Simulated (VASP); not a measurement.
# VSi16 (F-43m) in VASP: further runs

The runs below take VSi16 through single point, with PBEsol+U.

Everything below comes from runs of VASP 6.6.1. Logs are shortened: lines on timing, memory, paths and dates and some standing lists are left out, and cuts for length are marked.

## Step 1: The cell of the first run

The structure is cubic, space group F-43m (No. 216). Conventional cell: a = 10.874 Å, b = 10.874 Å, c = 10.874 Å, α = 90.00°, β = 90.00°, γ = 90.00°. Within 3.2 Å of V (site symmetry -43m) lie 10 Si at 2.44 to 2.74 Å. Within 3.0 Å of Si (site symmetry -43m) lie 4 Si at 2.26 Å. Within 3.1 Å of Si (site symmetry 2mm) lie 4 Si at 2.35 to 2.40 Å and 1 V at 2.74 Å. Si (site symmetry -43m) has 4 Si at 2.34 Å within 3.1 Å. Within 3.0 Å of Si (site symmetry 3m) lie 4 Si at 2.26 to 2.40 Å and 1 V at 2.44 Å. Si (site symmetry 3m) has 4 Si at 2.34 to 2.35 Å within 3.1 Å.

## Step 2: Single point, PBEsol+U, collinear spin, ferromagnetic start

Input file INCAR:

```
ALGO     = Normal         # electronic algorithm
EDIFF    = 1E-6           # SCF threshold, eV
ENCUT    = 520            # plane-wave cutoff, eV
GGA      = PS             # functional
ISIF     = 2              # what is computed and relaxed
ISMEAR   = 0              # smearing method
ISPIN    = 2              # spin polarisation
LASPH    = T              # aspherical terms in the spheres
LCHARG   = F              # write CHGCAR
LDAU     = T              # DFT+U
LDAUJ    = 0 0          
LDAUL    = 2 -1           # shell
LDAUPRINT= 1            
LDAUTYPE = 2            
LDAUU    = 3 0            # U, eV
LMAXMIX  = 4              # l up to which the mixer works
LORBIT   = 11             # projections on sites
LREAL    = Auto         
LWAVE    = F              # write WAVECAR
MAGMOM   = 2.83 0.05 0.03 0.03 0.03 0.03 0.03 0.03 0.01 0.05 0.05 0.05 0.01 0.05 0.01 0.01 0.01 # initial moments
NBANDS   = 56             # bands
NELM     = 150            # most SCF steps
NUPDOWN  = 5.0            # fixed moment
PREC     = Accurate       # precision mode
SIGMA    = 0.05           # smearing width, eV
```

Input file KPOINTS:

```
k-points
0
Gamma
  3 3 3
```

Input file POSCAR:

```
VSi16
1.0
    0.0000000000      5.4370000000      5.4370000000
    5.4370000000      0.0000000000      5.4370000000
    5.4370000000      5.4370000000      0.0000000000
V Si
1 16
Direct
    0.2500000000      0.2500000000      0.2500000000
    1.0000000000      1.0000000000      0.0000000000
    0.9982754286      0.9982754286      0.5017245714
    0.9982754286      0.5017245714      0.9982754286
    0.9982754286      0.5017245714      0.5017245714
    0.5017245714      0.9982754286      0.9982754286
    0.5017245714      0.9982754286      0.5017245714
    0.5017245714      0.5017245714      0.9982754286
    0.5000000000      0.5000000000      0.5000000000
    0.1202329609      0.1202329609      0.1202329609
    0.1202329609      0.1202329609      0.6393011174
    0.1202329609      0.6393011174      0.1202329609
    0.1280489191      0.6239836936      0.6239836936
    0.6393011174      0.1202329609      0.1202329609
    0.6239836936      0.1280489191      0.6239836936
    0.6239836936      0.6239836936      0.1280489191
    0.6239836936      0.6239836936      0.6239836936
```

Potentials or basis: VASP PAW PBE potentials, release 64 (V_sv, Si).

Started as:

```sh
$ cat potpaw_PBE.64/V_sv/POTCAR potpaw_PBE.64/Si/POTCAR > POTCAR
$ mpirun -np 1 vasp_std > vasp.out
```

OUTCAR:

```text
EDIFF = 1E-6
   ENCUT = 520
   GGA = PS
   ISIF = 2
   ISMEAR = 0
   ISPIN = 2
   LASPH = T
   LORBIT = 11
   LREAL = Auto
   NELM = 150
   NUPDOWN = 5.0
   PREC = Accurate

 ion  position               nearest neighbor table
   1  0.250  0.250  0.250-  10 2.44  11 2.44  12 2.44  14 2.44   7 2.74   8 2.74   3 2.74   4 2.74
                             5 2.74   6 2.74
   2  0.000  0.000  0.000-  11 2.26  12 2.26  14 2.26  10 2.26
   3  0.998  0.998  0.502-  13 2.35  15 2.35  10 2.40  11 2.40   1 2.74
   4  0.998  0.502  0.998-  13 2.35  16 2.35  10 2.40  12 2.40   1 2.74
   5  0.998  0.502  0.502-  13 2.35  17 2.35  11 2.40  12 2.40   1 2.74
   6  0.502  0.998  0.998-  15 2.35  16 2.35  10 2.40  14 2.40   1 2.74
   7  0.502  0.998  0.502-  15 2.35  17 2.35  11 2.40  14 2.40   1 2.74
   8  0.502  0.502  0.998-  16 2.35  17 2.35  12 2.40  14 2.40   1 2.74
   9  0.500  0.500  0.500-  17 2.34  15 2.34  16 2.34  13 2.34
  10  0.120  0.120  0.120-   2 2.26   3 2.40   4 2.40   6 2.40   1 2.44
  11  0.120  0.120  0.639-   2 2.26   5 2.40   7 2.40   3 2.40   1 2.44
  12  0.120  0.639  0.120-   2 2.26   5 2.40   8 2.40   4 2.40   1 2.44
  13  0.128  0.624  0.624-   9 2.34   5 2.35   3 2.35   4 2.35
  14  0.639  0.120  0.120-   2 2.26   7 2.40   8 2.40   6 2.40   1 2.44
  15  0.624  0.128  0.624-   9 2.34   7 2.35   3 2.35   6 2.35
  16  0.624  0.624  0.128-   9 2.34   8 2.35   4 2.35   6 2.35
  17  0.624  0.624  0.624-   9 2.34   7 2.35   8 2.35   5 2.35

  LATTYP: Found a face centered cubic cell.
 ALAT       =    10.8740000000

  Lattice vectors:

 A1 = (   0.0000000000,   5.4370000000,   5.4370000000)
 A2 = (   5.4370000000,   0.0000000000,   5.4370000000)
 A3 = (   5.4370000000,   5.4370000000,   0.0000000000)

Analysis of symmetry for initial positions (statically):
=====================================================================
 Subroutine PRICEL returns:
 Original cell was already a primitive cell.

 Routine SETGRP: Setting up the symmetry group for a
 face centered cubic supercell.

 Subroutine GETGRP returns: Found 24 space group operations
 (whereof 24 operations were pure point group operations)
 out of a pool of 48 trial point group operations.

The static configuration has the point symmetry T_d .

Analysis of symmetry for dynamics (positions and initial velocities):
=====================================================================
 Subroutine PRICEL returns:
 Original cell was already a primitive cell.

 Routine SETGRP: Setting up the symmetry group for a
 face centered cubic supercell.

 Subroutine GETGRP returns: Found 24 space group operations
 (whereof 24 operations were pure point group operations)
 out of a pool of 48 trial point group operations.

The dynamic configuration has the point symmetry T_d .

Analysis of structural, dynamic, and magnetic symmetry:
=====================================================================
 Subroutine PRICEL returns:
 Original cell was already a primitive cell.

 Routine SETGRP: Setting up the symmetry group for a
 face centered cubic supercell.

 Subroutine GETGRP returns: Found 24 space group operations
 (whereof 24 operations were pure point group operations)
 out of a pool of 48 trial point group operations.

The overall configuration has the point symmetry T_d .

 Subroutine INISYM returns: Found 24 space group operations
 (whereof 24 operations are pure point group operations),
 and found     1 'primitive' translations

----------------------------------------------------------------------------------------

                                     Primitive cell

  volume of cell :     321.4460

  direct lattice vectors                    reciprocal lattice vectors
     0.000000000  5.437000000  5.437000000    -0.091962479  0.091962479  0.091962479
     5.437000000  0.000000000  5.437000000     0.091962479 -0.091962479  0.091962479
     5.437000000  5.437000000  0.000000000     0.091962479  0.091962479 -0.091962479

  length of vectors
[... 110 lines left out ...]
     AMIX     =   0.40;   BMIX     =  1.00
[... 27 lines left out ...]
  ---------------------------------------------------
  free energy    TOTEN  =       -97.05227296 eV

  energy without entropy =      -97.04682648  energy(sigma->0) =      -97.04954972

 E-fermi :   6.2696     XC(G=0):  -9.8529

 val. band max:        7.2737974595   @ k =  -0.3333   0.3333   0.0000
 cond. band min:       6.5629152760   @ k =   0.3333   0.3333   0.0000
 fundamental gap:     -0.7108821836
 Fermi energy:         7.2966949072

 spin component 1

 k-point     1 :       0.0000    0.0000    0.0000
  band No.  band energies     occupation
      1     -57.6523      1.00000
      2     -31.7244      1.00000
      3     -31.7244      1.00000
      4     -31.7244      1.00000
      5      -5.9343      1.00000
      6      -3.6620      1.00000
[... 201 lines left out ...]
     49       9.4685      0.00000
     50       9.5643      0.00000
 Fermi energy:         6.2695841624

 spin component 2

 k-point     1 :       0.0000    0.0000    0.0000
  band No.  band energies     occupation
      1     -55.1383      1.00000
      2     -29.2209      1.00000
      3     -29.2209      1.00000
      4     -29.2209      1.00000
      5      -5.7637      1.00000
      6      -3.5459      1.00000
[... 201 lines left out ...]
     49       9.8470      0.00000
     50       9.8578      0.00000
 [bands above 50 left out]

------------------------ aborting loop because EDIFF is reached ----------------------------------------

  FORCE on cell =-STRESS in cart. coord.  units (eV):
  Direction    XX          YY          ZZ          XY          YZ          ZX
  --------------------------------------------------------------------------------------
  -------------------------------------------------------------------------------------
  Total        4.0869982      4.0869982      4.0869982      0.0000000      0.0000000      0.0000000
  in kB       20.3707505     20.3707505     20.3707505      0.0000000      0.0000000      0.0000000
  external PRESSURE =      20.3707505 kB  Pullay stress =       0.0000000 kB

 VOLUME and BASIS-vectors are now :
 -----------------------------------------------------------------------------
  energy-cutoff  :      520.00
  volume of cell :      321.45
      direct lattice vectors                 reciprocal lattice vectors
     0.000000000  5.437000000  5.437000000    -0.091962479  0.091962479  0.091962479
     5.437000000  0.000000000  5.437000000     0.091962479 -0.091962479  0.091962479
     5.437000000  5.437000000  0.000000000     0.091962479  0.091962479 -0.091962479

 POSITION                                       TOTAL-FORCE (eV/Angst)
 -----------------------------------------------------------------------------------
      2.71850      2.71850      2.71850        -0.000000      0.000000     -0.000000
      0.00000      0.00000      0.00000        -0.000000      0.000000     -0.000000
      8.15550      8.15550     10.85525        -0.000000      0.000000      0.062930
      8.15550     10.85525      8.15550        -0.000000      0.062930     -0.000000
      5.45575      8.15550      8.15550        -0.062930      0.000000     -0.000000
     10.85525      8.15550      8.15550         0.062930      0.000000     -0.000000
[... 9 lines left out ...]
      4.08880      4.08880      6.78520        -0.068217     -0.068217      0.068217
      6.78520      6.78520      6.78520         0.068217      0.068217      0.068217
 -----------------------------------------------------------------------------------
    total drift:                               -0.000000     -0.000000     -0.000000

  FREE ENERGIE OF THE ION-ELECTRON SYSTEM (eV)
  ---------------------------------------------------
  free  energy   TOTEN  =       -97.0522729607 eV

  energy  without entropy=      -97.0468264781  energy(sigma->0) =      -97.04954972

 total charge

# of ion       s       p       d       tot
------------------------------------------
    1        2.225   6.177   3.319  11.721
    2        0.767   0.966   0.000   1.733
    3        0.746   0.927   0.000   1.673
    4        0.746   0.927   0.000   1.673
    5        0.746   0.927   0.000   1.673
    6        0.746   0.927   0.000   1.673
[... 9 lines left out ...]
   16        0.754   0.932   0.000   1.686
   17        0.754   0.932   0.000   1.686
--------------------------------------------------
tot         14.246  21.177   3.319  38.743

 magnetization (x)

# of ion       s       p       d       tot
------------------------------------------
    1        0.048   0.036   2.650   2.734
    2        0.029   0.005   0.000   0.034
    3        0.004   0.018   0.000   0.022
    4        0.004   0.018   0.000   0.022
    5        0.004   0.018   0.000   0.022
    6        0.004   0.018   0.000   0.022
[... 9 lines left out ...]
   16        0.008   0.000   0.000   0.008
   17        0.008   0.000   0.000   0.008
--------------------------------------------------
tot          0.159   0.263   2.650   3.072
```

It took 3.3 min on 1 thread of Intel Xeon 6975P-C (Granite Rapids), shared host; peak memory 0.67 GiB.

Results:

- Free energy: -97.0523 eV
- Pressure: 2.0 GPa
- Largest force: 0.118 eV/Å
- Net moment: 5.00 μB per cell
- Site moments: V +2.73; Si +0.03, +0.02, +0.01 (each value once) μB
- Valence electrons inside the program's atomic spheres: V 11.72; Si 1.73, 1.67, 1.70, 1.69 (each value once)

Forces in eV/Å, atoms in the order of the input:
```
V    0.000  0.000  0.000
Si   0.000  0.000  0.000
Si   0.000  0.000  0.063
Si   0.000  0.063  0.000
Si  -0.063  0.000  0.000
Si   0.063  0.000  0.000
Si   0.000 -0.063  0.000
Si   0.000  0.000 -0.063
Si   0.000  0.000  0.000
Si   0.058  0.058  0.058
Si  -0.058 -0.058  0.058
Si  -0.058  0.058 -0.058
Si   0.068 -0.068 -0.068
Si   0.058 -0.058 -0.058
Si  -0.068  0.068 -0.068
Si  -0.068 -0.068  0.068
Si   0.068  0.068  0.068
```

Eigenvalues of the final occupation matrices:
```tsv
site	spin	trace	eigenvalues
site 1 d	1	3.01	0.51 0.51 0.66 0.66 0.66
site 1 d	2	0.34	0.06 0.06 0.06 0.08 0.08
```

Caveat: the moment is held away from its start; the PAW data sets were made with another functional, which shifts forces and pressure a little; the total moment is fixed, so each spin has its own Fermi level and the state may be an excited one; the U is typed as a test and isn't derived for this compound. The state reached can hang on the start; a lower one may exist.

## Step 3: Single point, PBEsol+U, collinear spin, ferromagnetic start

Input file INCAR:

```
SYSTEM = VSi16
ALGO     = Normal         ! electronic algorithm
EDIFF    = 1E-7           ! SCF threshold, eV
ENCUT    = 520            ! plane-wave cutoff, eV
GGA      = PS             ! functional
ISIF     = 2              ! what is computed and relaxed
ISMEAR   = 0              ! smearing method
ISPIN    = 2              ! spin polarisation
LASPH    = .True.         ! aspherical terms in the spheres
LCHARG   = .True.         ! write CHGCAR
LDAU     = .True.         ! DFT+U
LDAUJ    = 0 0          
LDAUL    = 2 -1           ! shell
LDAUPRINT= 1            
LDAUTYPE = 2            
LDAUU    = 3 0            ! U, eV
LELF     = .True.         ! ELF
LMAXMIX  = 4              ! l up to which the mixer works
LORBIT   = 11             ! projections on sites
LREAL    = Auto         
LVHAR    = .True.       
LWAVE    = .False.        ! write WAVECAR
MAGMOM   = 2.5 0 0 0 0 0 0 0 0 0 0 0 0 0 0 0 0 ! initial moments
NBANDS   = 56             ! bands
NELM     = 150            ! most SCF steps
NUPDOWN  = 2.5            ! fixed moment
PREC     = Accurate       ! precision mode
SIGMA    = 0.05           ! smearing width, eV
```

Input file KPOINTS:

```
k-points
0
Gamma
  3 3 3
  0 0 0
```

POSCAR is that of step 2.

Potentials or basis: VASP PAW PBE potentials, release 64 (V_sv, Si).

Started as:

```sh
$ cat potpaw_PBE.64/V_sv/POTCAR potpaw_PBE.64/Si/POTCAR > POTCAR
$ mpirun -np 1 vasp_std > vasp.out
```

Wall time 3.7 min (1 thread of Intel Xeon 6975P-C (Granite Rapids), shared host); peak memory 0.66 GiB.

Results (log left out):

| Quantity | Value |
| --- | --- |
| Free energy | -97.3562 eV |
| Pressure | 1.3 GPa |
| Largest force | 0.239 eV/Å |
| Net moment | 2.50 μB per cell |
| Site moments | V +2.28; Si +0.02, +0.00, -0.01 (each value once) μB |
| Valence electrons inside the program's atomic spheres | V 11.66; Si 1.73, 1.68, 1.70 (each value once) |

Forces in eV/Å, atoms in the order of the input:
```
V    0.000  0.000  0.000
Si   0.000  0.000  0.000
Si   0.000  0.000 -0.064
Si   0.000 -0.064  0.000
Si   0.064  0.000  0.000
Si  -0.064  0.000  0.000
Si   0.000  0.064  0.000
Si   0.000  0.000  0.064
Si   0.000  0.000  0.000
Si   0.138  0.138  0.138
Si  -0.138 -0.138  0.138
Si  -0.138  0.138 -0.138
Si  -0.031  0.031  0.031
Si   0.138 -0.138 -0.138
Si   0.031 -0.031  0.031
Si   0.031  0.031 -0.031
Si  -0.031 -0.031 -0.031
```

Eigenvalues of the final occupation matrices:
| site | spin | trace | eigenvalues |
| --- | --- | --- | --- |
| site 1 d | 1 | 2.77 | 0.33 0.33 0.70 0.70 0.70 |
| site 1 d | 2 | 0.52 | 0.10 0.10 0.10 0.11 0.11 |

Caveat: the PAW data sets were made with another functional, which shifts forces and pressure a little; the total moment is fixed, so each spin has its own Fermi level and the state may be an excited one; the U is typed as a test and isn't derived for this compound. The state reached can hang on the start; a lower one may exist.

## Step 4: Single point, PBEsol+U, collinear spin, ferromagnetic start

Input file INCAR:

```
PREC = Accurate
ENCUT = 520
EDIFF = 1E-7
ISMEAR = 0
SIGMA = 0.05
LREAL = Auto
LASPH = T
NELM = 150
ALGO = Normal
ISIF = 2
LWAVE = F
LCHARG = T
ISPIN = 2
MAGMOM = 2.41 0.02 0.01 0.01 0.01 0.01 0.01 0.01 0 0.02 0.02 0.02 0 0.02 0 0 0
LORBIT = 11
LMAXMIX = 4
LDAU = T
LDAUTYPE = 2
LDAUL = 2 -1
LDAUU = 3 0
LDAUJ = 0 0
LDAUPRINT = 1
GGA = PS
LELF = T
LVHAR = T
NBANDS = 56
```

Input file KPOINTS:

```
Automatic mesh
0
Gamma
  3 3 3
```

POSCAR is that of step 3.

Started as:

```sh
$ cat potpaw_PBE.64/V_sv/POTCAR potpaw_PBE.64/Si/POTCAR > POTCAR
$ mpirun -np 1 vasp_std > vasp.out
```

It took 4.6 min on 1 thread of Intel Xeon 6975P-C (Granite Rapids), shared host; peak memory 0.66 GiB.

It converged, with:

```yaml
Free_energy: -97.4011 eV
Pressure: 1.5 GPa
Largest_force: 0.080 eV/Å
Net_moment: 3.74 μB per cell
Site_moments: V +2.52; Si +0.01, +0.00, -0.00 (each value once) μB
Valence_electrons_inside_the_program's_atomic_spheres: V 11.69; Si 1.72, 1.67, 1.70, 1.68 (each value once)
```

Forces on the atoms (eV/Å):
```
V    0.000  0.000  0.000
Si   0.000  0.000  0.000
Si   0.000  0.000  0.010
Si   0.000  0.010  0.000
Si  -0.010  0.000  0.000
Si   0.010  0.000  0.000
Si   0.000 -0.010  0.000
Si   0.000  0.000 -0.010
Si   0.000  0.000  0.000
Si   0.046  0.046  0.046
Si  -0.046 -0.046  0.046
Si  -0.046  0.046 -0.046
Si  -0.004  0.004  0.004
Si   0.046 -0.046 -0.046
Si   0.004 -0.004  0.004
Si   0.004  0.004 -0.004
Si  -0.004 -0.004 -0.004
```

Levels at points of the mesh, in eV from the Fermi level:
Spin up:
```tsv
k point	band 38	band 39	band 40	band 41	band 42	band 43
(0.00, 0.00, 0.00)	-0.59	-0.59	-0.36	-0.36	-0.25	0.56
```
Spin down:
```csv
k point,band 34,band 35,band 36,band 37,band 38,band 39
"(0.00, 0.00, 0.00)",-0.86,-0.86,-0.86,-0.36,-0.36,-0.36
```

Eigenvalues of the final occupation matrices:
```csv
site,spin,trace,eigenvalues
site 1 d,1,2.90,0.43 0.43 0.68 0.68 0.68
site 1 d,2,0.42,0.08 0.08 0.08 0.09 0.09
```

Caveat: the PAW data sets were made with another functional, which shifts forces and pressure a little; the U is typed as a test and isn't derived for this compound. The state reached can hang on the start; a lower one may exist.

## Step 5: Single point, PBEsol+U, collinear spin, ferromagnetic start

Input file INCAR:

```
PREC = Accurate ; ENCUT = 520
EDIFF = 1E-6 ; ISMEAR = 0
SIGMA = 0.05 ; LREAL = Auto
LASPH = True ; NELM = 150
ALGO = Normal ; ISIF = 2
LWAVE = False ; LCHARG = True
ISPIN = 2 ; MAGMOM = 1.25 0 0 0 0 0 0 0 0 0 0 0 0 0 0 0 0
LORBIT = 11 ; NUPDOWN = 1.25
LMAXMIX = 4 ; LDAU = True
LDAUTYPE = 2 ; LDAUL = 2 -1
LDAUU = 3 0 ; LDAUJ = 0 0
LDAUPRINT = 1 ; GGA = PS
LELF = True ; LVHAR = True
NBANDS = 56
```

KPOINTS is that of step 4.

POSCAR is that of step 4.

Started as:

```sh
$ cat potpaw_PBE.64/V_sv/POTCAR potpaw_PBE.64/Si/POTCAR > POTCAR
$ mpirun -np 1 vasp_std > vasp.out
```

It took 3.8 min on 1 thread of Intel Xeon 6975P-C (Granite Rapids), shared host; peak memory 0.66 GiB.

The run converged. Its results:

```
Free energy                                           : -97.1659 eV
Pressure                                              : 1.1 GPa
Largest force                                         : 0.525 eV/Å
Net moment                                            : 1.25 μB per cell
Site moments                                          : V +1.77; Si +0.02, +0.00, -0.00, -0.03, -0.01 (each value once) μB
Valence electrons inside the program's atomic spheres : V 11.64; Si 1.73, 1.68, 1.70 (each value once)
```

Forces in eV/Å, atoms in the order of the input:
```
V    0.000  0.000  0.000
Si   0.000  0.000  0.000
Si   0.000  0.000 -0.096
Si   0.000 -0.096  0.000
Si   0.096  0.000  0.000
Si  -0.096  0.000  0.000
Si   0.000  0.096  0.000
Si   0.000  0.000  0.096
Si   0.000  0.000  0.000
Si   0.303  0.303  0.303
Si  -0.303 -0.303  0.303
Si  -0.303  0.303 -0.303
Si  -0.049  0.049  0.049
Si   0.303 -0.303 -0.303
Si   0.049 -0.049  0.049
Si   0.049  0.049 -0.049
Si  -0.049 -0.049 -0.049
```

Eigenvalues of the final occupation matrices:
| site | spin | trace | eigenvalues |
| --- | --- | --- | --- |
| site 1 d | 1 | 2.51 | 0.20 0.20 0.71 0.71 0.71 |
| site 1 d | 2 | 0.75 | 0.14 0.14 0.16 0.16 0.16 |

Caveat: the PAW data sets were made with another functional, which shifts forces and pressure a little; the total moment is fixed, so each spin has its own Fermi level and the state may be an excited one; the U is typed as a test and isn't derived for this compound. The state reached can hang on the start; a lower one may exist.

## Step 6: Overview

```tsv
fixed moment (μB)	pressure (GPa)	moment (μB)	largest force (eV/Å)
5.0	2.0	5.00	0.12
2.5	1.3	2.50	0.24
-	1.5	3.74	0.08
1.25	1.1	1.25	0.53
```

Alike in all rows: task single point; level PBEsol+U; potentials or basis VASP PAW PBE potentials, release 64 (V_sv, Si); spin collinear, ferromagnetic start; V d U = 3.0 eV; cell as given; k mesh 3 × 3 × 3; cutoff (eV) 520; smearing gaussian 0.05 eV.

Caveats: the PAW data sets were made with another functional, which shifts forces and pressure a little; the U is typed as a test and isn't derived for this compound; the total moment is fixed, so each spin has its own Fermi level and the state may be an excited one (at least some runs); the moment is held away from its start (at least some runs).

Total energies depend on the potentials used, so only differences within one code and one set of settings carry meaning.
